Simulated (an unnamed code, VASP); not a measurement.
Ga4SbAs3 in VASP and in the unnamed code

```
Ga Sb As
1.0
     5.86765    0.00000    0.00000
     0.00000    5.86765    0.00000
     0.00000    0.00000    5.86765
Ga Sb As
4 1 3
Direct
  0.24179 0.75821 0.75821
  0.24179 0.24179 0.24179
  0.75821 0.75821 0.24179
  0.75821 0.24179 0.75821
  0.50000 0.50000 0.50000
  0.00000 0.50000 0.00000
  0.00000 0.00000 0.50000
  0.50000 0.00000 0.00000
```

Alike in both runs: functional PBE; k mesh 6 × 6 × 6; occupations gaussian, width 0.1 eV; no spin polarisation.

The unnamed code relaxed the structure, and its values are those at the end. VASP's run is a single point on that final structure, the one shown.

|  | VASP | unnamed code |
| --- | --- | --- |
| version | VASP 6.6.1 | unnamed code |
| potentials or method | VASP PAW PBE potentials, release 64 (Ga_d, Sb, As) | scalar-relativistic, plane waves, PAW |
| plane-wave cutoff (eV) | 520 | 420 |
| valence electrons in the cell | 72 | 112 |

```tsv
	VASP	unnamed code	unnamed code less VASP
gap on the k mesh at the Fermi level (eV)	none	none	-
pressure (GPa)	0.1	0.0	-0.14
```

A gap of «none» marks a metal or a gap that the smearing closes. With one functional, cell and mesh, what is left measures potentials, basis and numerics. VASP's potentials hold 72 valence electrons a cell and the unnamed code's 112, so a difference there can come from the potentials and not from the codes.

Spin-orbit coupling is off throughout.

Cost of the runs:

- unnamed code: 44 s of wall time on 1 thread of an Intel Xeon 6975P-C (Granite Rapids), started by `dft run input.yaml --threads 1 --pin off --max-ram 2560MiB --backend cpu --events-out ev --progress --plain --runs-dir out`.

Each time is that of a single run on a host shared with other jobs, which can slow it. The unnamed code's time covers its whole relaxation, of 3 steps. The unnamed code was a development build.
